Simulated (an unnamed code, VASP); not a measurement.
**One calculation of InSe, two programs**

```
CELL_PARAMETERS angstrom
-2.00000 -3.46410 0.00000
2.00000 -3.46410 0.00000
0.00000 0.00000 24.80001
ATOMIC_POSITIONS crystal
In 0.00000 0.00000 0.78195
In 0.33333 0.33333 0.11125
In 0.66667 0.66667 0.44660
In 0.00000 0.00000 0.89483
In 0.33333 0.33333 0.22413
In 0.66667 0.66667 0.55948
Se 0.00000 0.00000 0.39513
Se 0.33333 0.33333 0.73047
Se 0.66667 0.66667 0.05978
Se 0.00000 0.00000 0.61092
Se 0.33333 0.33333 0.94627
Se 0.66667 0.66667 0.27557
```

Alike in both runs: task single point; functional r2SCAN; k mesh 8 × 8 × 2; occupations gaussian, width 0.05 eV; no spin polarisation.

```csv
,VASP,unnamed code
version,VASP 6.6.1,unnamed code
potentials or method,"VASP PAW PBE potentials, release 64 (In_d, Se)","scalar-relativistic, plane waves, PAW"
plane-wave cutoff (eV),520,500
valence electrons in the cell,114,174
```

|  | VASP | unnamed code | unnamed code less VASP |
| --- | --- | --- | --- |
| gap on the k mesh at the Fermi level (eV) | 0.78 | 0.79 | +0.008 |
| least direct gap on the mesh (eV) | 0.78 | 0.79 | +0.008 |
| pressure (GPa) | 1.4 | 1.3 | -0.02 |
| traceless stress, the component that is largest in VASP (GPa) | -0.32 | -0.33 | -0.004 |
| rms of the force components (eV/Å) | 0.058 | 0.059 | +0.0015 |

VASP's potentials were made for PBE, not for r2SCAN. Atom by atom the forces differ by 0.007 eV/Å (rms over components). VASP's potentials hold 114 valence electrons a cell and the unnamed code's 174, so a difference there can come from the potentials and not from the codes.

How long it took:

- unnamed code: 117 s of wall time on 2 threads of an Intel Xeon at 2.5 GHz (Skylake/Cascade Lake), started by `dft run input.yaml --threads 2 --pin off --max-ram 5120MiB --backend cpu --events-out ev --progress --plain --runs-dir out`.

Each run was timed once on a host shared with other jobs, which can slow it. A run may also have computed things that aren't shown. The unnamed code was a development build. These times show the scale of the cost.
